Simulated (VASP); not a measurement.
# WS2 (P6_3/mmc) in VASP: further runs

WS2 is run at these levels: PBE+D3(BJ); tasks: single point, relaxation of shape and atoms at fixed volume.

All numbers are computed with VASP 6.6.1; they aren't measurements. Logs are shortened: lines on timing, memory, paths and dates and some standing lists are left out, and cuts for length are marked.

**1. The cell of the first run**

Symmetry: P6_3/mmc, No. 194, hexagonal system. The conventional cell has a = 3.165 Å, b = 3.165 Å, c = 12.417 Å, α = 90.00°, β = 90.00°, γ = 120.00°. W (site symmetry -6m2) has 6 S at 2.41 Å and 6 W at 3.17 Å within 3.2 Å. Within 3.2 Å of S (site symmetry 3m) lie 3 W at 2.41 Å and 7 S at 3.15 to 3.17 Å.

**2. Single point, PBE+D3(BJ) (17.96 Å³/atom)**

Input file INCAR:

```
SYSTEM = WS2
PREC = Accurate
ENCUT = 520
EDIFF = 1E-7
ISMEAR = 0
SIGMA = 0.02
LREAL = .False.
LASPH = .True.
NELM = 100
ALGO = Normal
ISIF = 2
LWAVE = .False.
LCHARG = .False.
GGA = PE
IVDW = 12
NBANDS = 35
```

Input file KPOINTS:

```
regular mesh
0
Gamma
  12 12 4
  0 0 0
```

Input file POSCAR:

```
WS2
1.0
    3.1653217883      0.0000000000      0.0000000000
   -1.5826608942      2.7412490798      0.0000000000
    0.0000000000      0.0000000000     12.4166171063
W S
2 4
Direct
    0.3333333333      0.6666666667      0.2500000000
    0.6666666667      0.3333333333      0.7500000000
    0.3333333333      0.6666666667      0.6232581797
    0.6666666667      0.3333333333      0.1232581797
    0.3333333333      0.6666666667      0.8767418203
    0.6666666667      0.3333333333      0.3767418203
```

Potentials or basis: VASP PAW PBE potentials, release 64 (W_sv, S).

The run is started by

```sh
$ cat potpaw_PBE.64/W_sv/POTCAR potpaw_PBE.64/S/POTCAR > POTCAR
$ mpirun -np 1 vasp_std > vasp.out
```

OUTCAR:

```text
SYSTEM = WS2
   PREC = Accurate
   ENCUT = 520
   EDIFF = 1E-7
   ISMEAR = 0
   LREAL = .False.
   LASPH = .True.
   NELM = 100
   ISIF = 2
   GGA = PE
   IVDW = 12
 IVDW          = 12

 ion  position               nearest neighbor table
   1  0.333  0.667  0.250-   4 2.41   6 2.41   4 2.41   6 2.41   4 2.41   6 2.41
   2  0.667  0.333  0.750-   3 2.41   5 2.41   3 2.41   5 2.41   3 2.41   5 2.41
   3  0.333  0.667  0.623-   2 2.41   2 2.41   2 2.41
   4  0.667  0.333  0.123-   1 2.41   1 2.41   1 2.41
   5  0.333  0.667  0.877-   2 2.41   2 2.41   2 2.41
   6  0.667  0.333  0.377-   1 2.41   1 2.41   1 2.41

  LATTYP: Found a hexagonal cell.
 ALAT       =     3.1653217883
 C/A-ratio  =     3.9227029467

  Lattice vectors:

 A1 = (   3.1653217883,   0.0000000000,   0.0000000000)
 A2 = (  -1.5826608942,   2.7412490798,   0.0000000000)
 A3 = (   0.0000000000,   0.0000000000,  12.4166171063)

Analysis of symmetry for initial positions (statically):
=====================================================================
 Subroutine PRICEL returns:
 Original cell was already a primitive cell.

 Routine SETGRP: Setting up the symmetry group for a
 hexagonal supercell.

 Subroutine GETGRP returns: Found 24 space group operations
 (whereof 12 operations were pure point group operations)
 out of a pool of 24 trial point group operations.

The static configuration has the point symmetry D_3d.
 The point group associated with its full space group is D_6h.

Analysis of symmetry for dynamics (positions and initial velocities):
=====================================================================
 Subroutine PRICEL returns:
 Original cell was already a primitive cell.

 Routine SETGRP: Setting up the symmetry group for a
 hexagonal supercell.

 Subroutine GETGRP returns: Found 24 space group operations
 (whereof 12 operations were pure point group operations)
 out of a pool of 24 trial point group operations.

The dynamic configuration has the point symmetry D_3d.
 The point group associated with its full space group is D_6h.

 Subroutine INISYM returns: Found 24 space group operations
 (whereof 12 operations are pure point group operations),
 and found     1 'primitive' translations

----------------------------------------------------------------------------------------

                                     Primitive cell

  volume of cell :     107.7382

  direct lattice vectors                    reciprocal lattice vectors
     3.165321788  0.000000000  0.000000000     0.315923646  0.182398602  0.000000000
    -1.582660894  2.741249080  0.000000000     0.000000000  0.364797204  0.000000000
     0.000000000  0.000000000 12.416617106     0.000000000  0.000000000  0.080537234

  length of vectors
     3.165321788  3.165321788 12.416617106     0.364797204  0.364797204  0.080537234

  position of ions in fractional coordinates (direct lattice)
     0.333333333  0.666666667  0.250000000
     0.666666667  0.333333333  0.750000000
     0.333333333  0.666666667  0.623258180
     0.666666667  0.333333333  0.123258180
     0.333333333  0.666666667  0.876741820
     0.666666667  0.333333333  0.376741820

  ion indices of the primitive-cell ions
   primitive index   ion index
                 1           1
                 2           2
                 3           3
                 4           4
                 5           5
                 6           6

----------------------------------------------------------------------------------------

 KPOINTS: regular mesh

Automatic generation of k-mesh.
 Grid dimensions read from file:
 generate k-points for:   12   12    4

 Generating k-lattice:

  Cartesian coordinates                     Fractional coordinates (reciprocal lattice)
     0.026326970  0.015199884  0.000000000     0.083333333 -0.000000000  0.000000000
     0.000000000  0.030399767  0.000000000     0.000000000  0.083333333  0.000000000
     0.000000000  0.000000000  0.020134309     0.000000000  0.000000000  0.250000000

  Length of vectors
     0.030399767  0.030399767  0.020134309

  Shift w.r.t. Gamma in fractional coordinates (k-lattice)
     0.000000000  0.000000000  0.000000000

 Subroutine IBZKPT returns following result:
 ===========================================

 Found     57 irreducible k-points:

 Following reciprocal coordinates:
            Coordinates               Weight
  0.000000  0.000000  0.000000      1.000000
  0.083333  0.000000  0.000000      6.000000
  0.166667  0.000000  0.000000      6.000000
  0.250000  0.000000  0.000000      6.000000
  0.333333 -0.000000  0.000000      6.000000
  0.416667  0.000000  0.000000      6.000000
[... 16 lines left out ...]
  0.250000  0.000000  0.250000     12.000000
  0.333333 -0.000000  0.250000     12.000000
 [... further k-points ...]
   k-points           NKPTS =     57   k-points in BZ     NKDIM =     57   number of bands    NBANDS=     35
   number of dos      NEDOS =    301   number of ions     NIONS =      6
   total plane-waves  NPLWV =  55296
   dimension x,y,z NGX =    24 NGY =   24 NGZ =   96
   dimension x,y,z NGXF=    48 NGYF=   48 NGZF=  192
   ions per type =               2   4
   NGX,Y,Z   is equivalent  to a cutoff of  12.61, 12.61, 12.85 a.u.
   NGXF,Y,Z  is equivalent  to a cutoff of  25.21, 25.21, 25.71 a.u.
 SYSTEM =  WS2
   PREC   = accura    normal or accurate (medium, high low for compatibility)
   ISTART =      0    job   : 0-new  1-cont  2-samecut
   ICHARG =      2    charge: 1-file 2-atom 10-const
   ISPIN  =      1    spin polarized calculation?
   LNONCOLLINEAR =      F non collinear calculations
   LSORBIT =      F    spin-orbit coupling
   LASPH  =      T    aspherical Exc in radial PAW
   ENCUT  =  520.0 eV  38.22 Ry    6.18 a.u.   5.89  5.89 23.09*2*pi/ulx,y,z
   NELM   =    100;   NELMIN=  2; NELMDL= -5     # of ELM steps
   EDIFF  = 0.1E-06   stopping-criterion for ELM
   LREAL  =      F    real-space projection
   EDIFFG = 0.1E-05   stopping-criterion for IOM
   NSW    =      0    number of steps for IOM
   IBRION =     -1    ionic relax: 0-MD 1-quasi-New 2-CG
   NFREE  =      0    steps in history (QN), initial steepest desc. (CG)
   ISIF   =      2    stress and relaxation
   ISYM   =      2    0-nonsym 1-usesym 2-fastsym
   POTIM  = 0.5000    time-step for ionic-motion
   TEBEG  =    0.0;   TEEND  =   0.0 temperature during run
   PSTRESS=    0.0 pullay stress
   NELECT =      52.0000    total number of electrons
   NUPDOWN=      -1.0000    fix difference up-down
   EMIN   =  10.00;   EMAX   =-10.00  energy-range for DOS
   EFERMI =   0.00;   METHOD = LEGACY
   ISMEAR =     0;   SIGMA  =   0.02  broadening in eV -4-tet -1-fermi 0-gaus
   EFERMI_NEDOS =   21; number of points for ismear=-14 and -15
   IALGO  =     38    algorithm
   IMIX   =      4    mixing-type and parameters
     AMIX     =   0.40;   BMIX     =  1.00
     AMIX_MAG =   1.60;   BMIX_MAG =  1.00
  volume/ion in A,a.u.               =      17.96       121.18
  Fermi-wavevector in a.u.,A,eV,Ry     =   1.284161  2.426712 22.436944  1.649069
  Thomas-Fermi vector in A             =   2.416371
   LORBIT       =      0    0 simple, 1 ext, 2 COOP (PROOUT), +10 PAW based schemes
   GGA     = PE    functional components
   LHFCALC =     F    Hartree Fock is set to
   AEXX    =    0.0000 exact exchange contribution
   IVDW    =    12    specifies the selected vdW correction
   LEPSILON=     F    determine dielectric tensor
   LRPA    =     F    only Hartree local field effects (RPA)
 non-spin polarized calculation
 Gauss-broadening in eV      SIGMA  =   0.02
  energy-cutoff  :      520.00
  volume of cell :      107.74
 maximum number of plane-waves:      2928
 NGX is ok and might be reduce to    24
   NGX = 11   NGY = 11   NGZ = 47

 number of electron      51.9999996 magnetization

 Free energy of the ion-electron system (eV)
  ---------------------------------------------------
  ext. energy  EPLUGINS =         0.00000000
  ---------------------------------------------------
  free energy    TOTEN  =       -47.25837914 eV

  energy without entropy =      -47.25837914  energy(sigma->0) =      -47.25837914

 E-fermi :   7.5300     XC(G=0): -10.8811

 val. band max:        7.2880350731   @ k =   0.0000   0.0000   0.0000
 cond. band min:       8.3131775144   @ k =   0.1667   0.1667   0.0000
 fundamental gap:      1.0251424413
 Fermi energy:         7.5300217715

 k-point     1 :       0.0000    0.0000    0.0000
  band No.  band energies     occupation
      1     -67.3090      2.00000
      2     -67.3090      2.00000
      3     -31.5566      2.00000
      4     -31.5566      2.00000
      5     -31.3899      2.00000
      6     -31.3899      2.00000
[... 27 lines left out ...]
     34       9.8276      0.00000
     35      12.0378      0.00000

 k-point     2 :       0.0833    0.0000    0.0000
  band No.  band energies     occupation
      1     -67.3078      2.00000
      2     -67.3078      2.00000
      3     -31.5523      2.00000
      4     -31.5522      2.00000
      5     -31.4140      2.00000
      6     -31.4140      2.00000
[... 27 lines left out ...]
     34       9.8469      0.00000
     35      12.5754      0.00000

 k-point     3 :       0.1667    0.0000    0.0000
  band No.  band energies     occupation
      1     -67.3045      2.00000
      2     -67.3045      2.00000
      3     -31.5404      2.00000
      4     -31.5404      2.00000
      5     -31.4793      2.00000
      6     -31.4793      2.00000
[... 27 lines left out ...]
     34      10.3756      0.00000
     35      13.6396      0.00000
[... 723 lines left out ...]
 k-point    23 :       0.2500    0.0000    0.2500
  band No.  band energies     occupation
      1     -67.3000      2.00000
      2     -67.3000      2.00000
      3     -31.5672      2.00000
      4     -31.5672      2.00000
      5     -31.5242      2.00000
      6     -31.5242      2.00000
[... 27 lines left out ...]
     34      10.9023      0.00000
     35      13.9938      0.00000

 k-point    24 :       0.3333   -0.0000    0.2500
  band No.  band energies     occupation
      1     -67.2955      2.00000
      2     -67.2955      2.00000
      3     -31.6539      2.00000
      4     -31.6539      2.00000
      5     -31.5080      2.00000
      6     -31.5079      2.00000
[... 27 lines left out ...]
     34      11.2996      0.00000
     35      13.1257      0.00000

 [... further k-points ...]

------------------------ aborting loop because EDIFF is reached ----------------------------------------

 Edisp (eV)   -2.52892

 E8    (eV) :    -1.0623

  FORCE on cell =-STRESS in cart. coord.  units (eV):
  Direction    XX          YY          ZZ          XY          YZ          ZX
  --------------------------------------------------------------------------------------
  -------------------------------------------------------------------------------------
  Total      -0.85123    -0.85123    -0.86373     0.00000     0.00000     0.00000
  in kB     -12.65859   -12.65859   -12.84448     0.00000     0.00000     0.00000
  external pressure =      -12.72 kB  Pullay stress =        0.00 kB

 VOLUME and BASIS-vectors are now :
 -----------------------------------------------------------------------------
  energy-cutoff  :      520.00
  volume of cell :      107.74
      direct lattice vectors                 reciprocal lattice vectors
     3.165321788  0.000000000  0.000000000     0.315923646  0.182398602  0.000000000
    -1.582660894  2.741249080  0.000000000     0.000000000  0.364797204  0.000000000
     0.000000000  0.000000000 12.416617106     0.000000000  0.000000000  0.080537234

 POSITION                                       TOTAL-FORCE (eV/Angst)
 -----------------------------------------------------------------------------------
     -0.00000      1.82750      3.10415        -0.000000     -0.000000     -0.000000
      1.58266      0.91375      9.31246         0.000000     -0.000000     -0.000000
     -0.00000      1.82750      7.73876        -0.000000      0.000000     -0.001512
      1.58266      0.91375      1.53045         0.000000      0.000000     -0.001512
     -0.00000      1.82750     10.88617        -0.000000      0.000000      0.001512
      1.58266      0.91375      4.67786         0.000000     -0.000000      0.001512
 -----------------------------------------------------------------------------------
    total drift:                               -0.000000      0.000000     -0.000000

  FREE ENERGIE OF THE ION-ELECTRON SYSTEM (eV)
  ---------------------------------------------------
  free  energy   TOTEN  =       -49.7873036963 eV

  energy  without entropy=      -49.7873036963  energy(sigma->0) =      -49.78730370
```

Wall time 79 s (1 thread of Intel Xeon 6975P-C (Granite Rapids), shared host); peak memory 0.33 GiB.

Results:

| Quantity | Value |
| --- | --- |
| Free energy | -49.7873 eV |
| Pressure | -1.3 GPa |
| Band gap on the k mesh | 1.03 eV (least direct gap 1.81 eV) |
| Dispersion energy per atom | -0.421 eV |

Caveat: spin-orbit coupling is left out, which moves the levels of the heavy elements. A k mesh can miss the band edges.

[end of part 1 of 2]
